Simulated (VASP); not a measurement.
# SnTe (Fm-3m) in VASP: single point with PBE

Aim: the single point of SnTe with PBE.

Program: VASP 6.6.1. These are calculated values, not measurements. Logs are shortened: lines on timing, memory, paths and dates and some standing lists are left out, and cuts for length are marked.

**1. The cell of the first run**

It takes space group Fm-3m (No. 225, cubic). Conventional cell: a = 6.302 Å, b = 6.302 Å, c = 6.302 Å, α = 90.00°, β = 90.00°, γ = 90.00°. Within 4.1 Å of Sn (site symmetry m-3m) lie 6 Te at 3.15 Å. Within 4.1 Å of Te (site symmetry m-3m) lie 6 Sn at 3.15 Å.

**2. Single point, PBE**

Input file INCAR:

```
  PREC = Accurate
  ENCUT = 500
  EDIFF = 1E-6
  ISMEAR = 0
  SIGMA = 0.01
  LREAL = F
  LASPH = T
  NELM = 120
  ALGO = Normal
  ISIF = 2
  LWAVE = F
  LCHARG = F
  GGA = PE
  NBANDS = 17
  GGA_COMPAT = F
```

Input file KPOINTS:

```
regular mesh
0
Gamma
  2 2 2
```

Input file POSCAR:

```
SnTe
1.0
    0.0000000000      3.1508500000      3.1508500000
    3.1508500000      0.0000000000      3.1508500000
    3.1508500000      3.1508500000      0.0000000000
Sn Te
1 1
Direct
    0.0000000000      0.0000000000      0.0000000000
    0.5000000000      0.5000000000      0.5000000000
```

Potentials or basis: VASP PAW PBE potentials, release 64 (Sn_d, Te).

Run with:

```sh
$ cat potpaw_PBE.64/Sn_d/POTCAR potpaw_PBE.64/Te/POTCAR > POTCAR
$ mpirun -np 1 vasp_std > vasp.out
```

OUTCAR:

```text
PREC = Accurate
   ENCUT = 500
   EDIFF = 1E-6
   ISMEAR = 0
   LREAL = F
   LASPH = T
   NELM = 120
   ISIF = 2
   GGA = PE

 ion  position               nearest neighbor table
   1  0.000  0.000  0.000-   2 3.15   2 3.15   2 3.15   2 3.15   2 3.15   2 3.15
   2  0.500  0.500  0.500-   1 3.15   1 3.15   1 3.15   1 3.15   1 3.15   1 3.15

  LATTYP: Found a face centered cubic cell.
 ALAT       =     6.3017000000

  Lattice vectors:

 A1 = (   0.0000000000,   3.1508500000,   3.1508500000)
 A2 = (   3.1508500000,   0.0000000000,   3.1508500000)
 A3 = (   3.1508500000,   3.1508500000,   0.0000000000)

Analysis of symmetry for initial positions (statically):
=====================================================================
 Subroutine PRICEL returns:
 Original cell was already a primitive cell.

 Routine SETGRP: Setting up the symmetry group for a
 face centered cubic supercell.

 Subroutine GETGRP returns: Found 48 space group operations
 (whereof 48 operations were pure point group operations)
 out of a pool of 48 trial point group operations.

The static configuration has the point symmetry O_h .

Analysis of symmetry for dynamics (positions and initial velocities):
=====================================================================
 Subroutine PRICEL returns:
 Original cell was already a primitive cell.

 Routine SETGRP: Setting up the symmetry group for a
 face centered cubic supercell.

 Subroutine GETGRP returns: Found 48 space group operations
 (whereof 48 operations were pure point group operations)
 out of a pool of 48 trial point group operations.

The dynamic configuration has the point symmetry O_h .

 Subroutine INISYM returns: Found 48 space group operations
 (whereof 48 operations are pure point group operations),
 and found     1 'primitive' translations

----------------------------------------------------------------------------------------

                                     Primitive cell

  volume of cell :      62.5624

  direct lattice vectors                    reciprocal lattice vectors
     0.000000000  3.150850000  3.150850000    -0.158687338  0.158687338  0.158687338
     3.150850000  0.000000000  3.150850000     0.158687338 -0.158687338  0.158687338
     3.150850000  3.150850000  0.000000000     0.158687338  0.158687338 -0.158687338

  length of vectors
     4.455974803  4.455974803  4.455974803     0.274854533  0.274854533  0.274854533

  position of ions in fractional coordinates (direct lattice)
     0.000000000  0.000000000  0.000000000
     0.500000000  0.500000000  0.500000000

  ion indices of the primitive-cell ions
   primitive index   ion index
                 1           1
                 2           2

----------------------------------------------------------------------------------------

 KPOINTS: regular mesh

Automatic generation of k-mesh.
 Grid dimensions read from file:
 generate k-points for:    2    2    2

 Generating k-lattice:

  Cartesian coordinates                     Fractional coordinates (reciprocal lattice)
    -0.079343669  0.079343669  0.079343669     0.500000000  0.000000000  0.000000000
     0.079343669 -0.079343669  0.079343669     0.000000000  0.500000000  0.000000000
     0.079343669  0.079343669 -0.079343669     0.000000000  0.000000000  0.500000000

  Length of vectors
     0.137427266  0.137427266  0.137427266

  Shift w.r.t. Gamma in fractional coordinates (k-lattice)
     0.000000000  0.000000000  0.000000000

 Subroutine IBZKPT returns following result:
 ===========================================

 Found      3 irreducible k-points:

 Following reciprocal coordinates:
            Coordinates               Weight
  0.000000  0.000000  0.000000      1.000000
  0.500000  0.000000  0.000000      4.000000
  0.500000  0.500000  0.000000      3.000000
   k-points           NKPTS =      3   k-points in BZ     NKDIM =      3   number of bands    NBANDS=     17
   number of dos      NEDOS =    301   number of ions     NIONS =      2
   total plane-waves  NPLWV =  32768
   dimension x,y,z NGX =    32 NGY =   32 NGZ =   32
   dimension x,y,z NGXF=    64 NGYF=   64 NGZF=   64
   ions per type =               1   1
   NGX,Y,Z   is equivalent  to a cutoff of  11.94, 11.94, 11.94 a.u.
   NGXF,Y,Z  is equivalent  to a cutoff of  23.88, 23.88, 23.88 a.u.
 SYSTEM =  unknown system
   PREC   = accura    normal or accurate (medium, high low for compatibility)
   ISTART =      0    job   : 0-new  1-cont  2-samecut
   ICHARG =      2    charge: 1-file 2-atom 10-const
   ISPIN  =      1    spin polarized calculation?
   LNONCOLLINEAR =      F non collinear calculations
   LSORBIT =      F    spin-orbit coupling
   LASPH  =      T    aspherical Exc in radial PAW
   ENCUT  =  500.0 eV  36.75 Ry    6.06 a.u.   8.12  8.12  8.12*2*pi/ulx,y,z
   NELM   =    120;   NELMIN=  2; NELMDL= -5     # of ELM steps
   EDIFF  = 0.1E-05   stopping-criterion for ELM
   LREAL  =      F    real-space projection
   EDIFFG = 0.1E-04   stopping-criterion for IOM
   NSW    =      0    number of steps for IOM
   IBRION =     -1    ionic relax: 0-MD 1-quasi-New 2-CG
   NFREE  =      0    steps in history (QN), initial steepest desc. (CG)
   ISIF   =      2    stress and relaxation
   ISYM   =      2    0-nonsym 1-usesym 2-fastsym
   POTIM  = 0.5000    time-step for ionic-motion
   TEBEG  =    0.0;   TEEND  =   0.0 temperature during run
   PSTRESS=    0.0 pullay stress
   NELECT =      20.0000    total number of electrons
   NUPDOWN=      -1.0000    fix difference up-down
   EMIN   =  10.00;   EMAX   =-10.00  energy-range for DOS
   EFERMI =   0.00;   METHOD = LEGACY
   ISMEAR =     0;   SIGMA  =   0.01  broadening in eV -4-tet -1-fermi 0-gaus
   EFERMI_NEDOS =   21; number of points for ismear=-14 and -15
   IALGO  =     38    algorithm
   IMIX   =      4    mixing-type and parameters
     AMIX     =   0.40;   BMIX     =  1.00
     AMIX_MAG =   1.60;   BMIX_MAG =  1.00
  volume/ion in A,a.u.               =      31.28       211.10
  Fermi-wavevector in a.u.,A,eV,Ry     =   1.119387  2.115336 17.048485  1.253028
  Thomas-Fermi vector in A             =   2.256026
   LORBIT       =      0    0 simple, 1 ext, 2 COOP (PROOUT), +10 PAW based schemes
   GGA     = PE    functional components
   LHFCALC =     F    Hartree Fock is set to
   AEXX    =    0.0000 exact exchange contribution
   IVDW    =     0    specifies the selected vdW correction
   LEPSILON=     F    determine dielectric tensor
   LRPA    =     F    only Hartree local field effects (RPA)
 non-spin polarized calculation
 Gauss-broadening in eV      SIGMA  =   0.01
  energy-cutoff  :      500.00
  volume of cell :       62.56
 maximum number of plane-waves:      1639
   NGX = 17   NGY = 17   NGZ = 17

 number of electron      20.0000011 magnetization

 Free energy of the ion-electron system (eV)
  ---------------------------------------------------
  ext. energy  EPLUGINS =         0.00000000
  ---------------------------------------------------
  free energy    TOTEN  =        -5.63679738 eV

  energy without entropy =       -5.63679738  energy(sigma->0) =       -5.63679738

 E-fermi :   6.9449     XC(G=0):  -9.5433

 val. band max:        6.8782546625   @ k =   0.5000   0.0000   0.0000
 cond. band min:       7.0377356898   @ k =   0.5000   0.0000   0.0000
 fundamental gap:      0.1594810273
 Fermi energy:         6.9449386824

 k-point     1 :       0.0000    0.0000    0.0000
  band No.  band energies     occupation
      1     -15.5081      2.00000
      2     -15.5081      2.00000
      3     -15.5013      2.00000
      4     -15.5013      2.00000
      5     -15.5013      2.00000
      6      -5.7683      2.00000
      7       2.1570      2.00000
      8       4.8809      2.00000
      9       4.8809      2.00000
     10       4.8809      2.00000
     11      10.1843      0.00000
     12      10.1843      0.00000
     13      10.1843      0.00000
     14      11.6884      0.00000
     15      11.6884      0.00000
     16      11.6884      0.00000
     17      13.6844      0.00000

 k-point     2 :       0.5000    0.0000    0.0000
  band No.  band energies     occupation
      1     -15.5127      2.00000
      2     -15.5127      2.00000
      3     -15.4997      2.00000
      4     -15.4949      2.00000
      5     -15.4949      2.00000
      6      -4.3893      2.00000
      7      -1.5462      2.00000
      8       5.2801      2.00000
      9       5.2801      2.00000
     10       6.8783      2.00000
     11       7.0377      0.00000
     12       7.1587      0.00000
     13       7.1587      0.00000
     14      14.7056      0.00000
     15      15.6354      0.00000
     16      15.8372      0.00000
     17      15.8372      0.00000

 k-point     3 :       0.5000    0.5000    0.0000
  band No.  band energies     occupation
      1     -15.5233      2.00000
      2     -15.5049      2.00000
      3     -15.5037      2.00000
      4     -15.4912      2.00000
      5     -15.4912      2.00000
      6      -4.0947      2.00000
      7       0.2595      2.00000
      8       1.3760      2.00000
      9       3.2382      2.00000
     10       3.2382      2.00000
     11       9.0781      0.00000
     12      11.8151      0.00000
     13      11.8151      0.00000
     14      13.3395      0.00000
     15      15.9574      0.00000
     16      17.4045      0.00000
     17      18.0323      0.00000

------------------------ aborting loop because EDIFF is reached ----------------------------------------

  FORCE on cell =-STRESS in cart. coord.  units (eV):
  Direction    XX          YY          ZZ          XY          YZ          ZX
  --------------------------------------------------------------------------------------
  -------------------------------------------------------------------------------------
  Total        2.0746296      2.0746296      2.0746296     -0.0000000     -0.0000000     -0.0000000
  in kB       53.1297736     53.1297736     53.1297736     -0.0000000     -0.0000000     -0.0000000
  external PRESSURE =      53.1297736 kB  Pullay stress =       0.0000000 kB

 VOLUME and BASIS-vectors are now :
 -----------------------------------------------------------------------------
  energy-cutoff  :      500.00
  volume of cell :       62.56
      direct lattice vectors                 reciprocal lattice vectors
     0.000000000  3.150850000  3.150850000    -0.158687338  0.158687338  0.158687338
     3.150850000  0.000000000  3.150850000     0.158687338 -0.158687338  0.158687338
     3.150850000  3.150850000  0.000000000     0.158687338  0.158687338 -0.158687338

 POSITION                                       TOTAL-FORCE (eV/Angst)
 -----------------------------------------------------------------------------------
      0.00000      0.00000      0.00000         0.000000     -0.000000     -0.000000
      3.15085      3.15085      3.15085        -0.000000      0.000000      0.000000
 -----------------------------------------------------------------------------------
    total drift:                                0.000000     -0.000000     -0.000000

  FREE ENERGIE OF THE ION-ELECTRON SYSTEM (eV)
  ---------------------------------------------------
  free  energy   TOTEN  =        -5.6367973777 eV

  energy  without entropy=       -5.6367973777  energy(sigma->0) =       -5.63679738
```

It took 9.5 s on 1 thread of AMD EPYC 7R43 (Zen 3), shared host; peak memory 0.14 GiB.

What came out:

```yaml
Free_energy: -5.6368 eV
Pressure: 5.3 GPa
Band_gap_on_the_k_mesh: 0.16 eV
```

Caveat: the k points lie up to 0.86 Å⁻¹ apart, too coarse for converged energies, forces and pressures; semilocal functionals underestimate gaps, and a narrow one can read as zero; spin-orbit coupling is left out, which moves the levels of the heavy elements. A k mesh can miss the band edges.
